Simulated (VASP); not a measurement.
Set up this calculation in VASP 6.6.1, as the native input.

```
Task                            : G0W0 quasiparticle levels
Functional                      : r2SCAN
Potentials or basis             : VASP PAW PBE potentials, release 64 (Li_GW, K_sv_GW, F_GW)
Cutoff                          : 500 eV
k mesh                          : 4 × 4 × 4
Occupations                     : gaussian, width 0.01 eV
Spin                            : no spin polarisation
Dipole correction               : no
GW scheme                       : G0W0
GW iterations                   : 1
Cutoff of the response function : 150
Frequency points                : 96
Empty bands                     : 68
Further INCAR settings          : ALGO = EVGW0; EDIFF = 1e-08; NBANDS = 80
```

KLiF2:

```
Li K F
1.0
     1.62230    0.93664    5.64890
    -1.62230    0.93664    5.64890
     0.00000   -1.87328    5.64890
Li K F
1 1 2
Direct
  0.00000 0.00000 0.00000
  0.50000 0.50000 0.50000
  0.26895 0.26895 0.26895
  0.73105 0.73105 0.73105
```

One way to write it, as run:

POSCAR

```
KLiF2
1.0
    1.6223039202      0.9366376050      5.6488965263
   -1.6223039202      0.9366376050      5.6488965263
    0.0000000000     -1.8732752101      5.6488965262
Li K F
1 1 2
Direct
    1.0000000000      0.0000000000      0.0000000000
    0.5000000000      0.5000000000      0.5000000000
    0.2689466835      0.2689466835      0.2689466835
    0.7310533165      0.7310533165      0.7310533165
```

INCAR.step1

```
ALGO     = Normal         # electronic algorithm
EDIFF    = 1E-8           # SCF threshold, eV
ENCUT    = 500            # plane-wave cutoff, eV
ISMEAR   = 0              # smearing method
LASPH    = T              # aspherical terms in the spheres
LCHARG   = F              # write CHGCAR
LMIXTAU  = T            
LREAL    = F              # projectors in reciprocal space
LWAVE    = T              # write WAVECAR
METAGGA  = R2SCAN         # meta-GGA
NELM     = 100            # most SCF steps
PREC     = Accurate       # precision mode
SIGMA    = 0.01           # smearing width, eV
```

INCAR.step2

```
ALGO     = Exact          # electronic algorithm
EDIFF    = 1E-8           # SCF threshold, eV
ENCUT    = 500            # plane-wave cutoff, eV
ISMEAR   = 0              # smearing method
ISTART   = 1            
LASPH    = T              # aspherical terms in the spheres
LCHARG   = F              # write CHGCAR
LMIXTAU  = T            
LOPTICS  = T              # frequency-dependent dielectric function
LREAL    = F              # projectors in reciprocal space
LWAVE    = T              # write WAVECAR
METAGGA  = R2SCAN         # meta-GGA
NBANDS   = 80             # bands
NELM     = 1              # most SCF steps
PREC     = Accurate       # precision mode
SIGMA    = 0.01           # smearing width, eV
```

INCAR.step3

```
ALGO     = EVGW0          # electronic algorithm
EDIFF    = 1E-8           # SCF threshold, eV
ENCUT    = 500            # plane-wave cutoff, eV
ENCUTGW  = 150.0          # cutoff of the response function
ISMEAR   = 0              # smearing method
ISTART   = 1            
LASPH    = T              # aspherical terms in the spheres
LCHARG   = F              # write CHGCAR
LMIXTAU  = T            
LREAL    = F              # projectors in reciprocal space
LWAVE    = F              # write WAVECAR
METAGGA  = R2SCAN         # meta-GGA
NBANDS   = 80             # bands
NBANDSGW = 20           
NELMGW   = 1            
NOMEGA   = 96             # frequency points
OMEGAMAX = 30           
PREC     = Accurate       # precision mode
PRECFOCK = Fast         
SIGMA    = 0.01           # smearing width, eV
```

KPOINTS

```
k-points
0
Gamma
  4 4 4
```

Potentials or basis: VASP PAW PBE potentials, release 64 (Li_GW, K_sv_GW, F_GW).

The run is started by

```console
$ cat potpaw_PBE.64/Li_GW/POTCAR potpaw_PBE.64/K_sv_GW/POTCAR potpaw_PBE.64/F_GW/POTCAR > POTCAR
$ cp INCAR.step1 INCAR
$ mpirun -np 1 vasp_std > vasp.out
$ cp INCAR.step2 INCAR
$ mpirun -np 1 vasp_std > vasp.out
$ cp INCAR.step3 INCAR
$ mpirun -np 1 vasp_std > vasp.out
```

Results of the run:

| Quantity | Value |
| --- | --- |
| Quasiparticle gap | 10.54 eV |
| Least direct quasiparticle gap | 10.54 eV |
| Band gap of the starting levels on the mesh | 7.45 eV |
| Least direct gap of the starting levels on the mesh | 7.45 eV |

Caveat: the k points lie up to 0.57 Å⁻¹ apart; bands, screening cutoff and mesh are small and nothing is extrapolated, so the quasiparticle values aren't converged.

Wall time 19 min on 1 thread of Intel(R) Xeon(R) Platinum 8488C (Sapphire Rapids), on a shared host, peak memory 0.7 GiB.
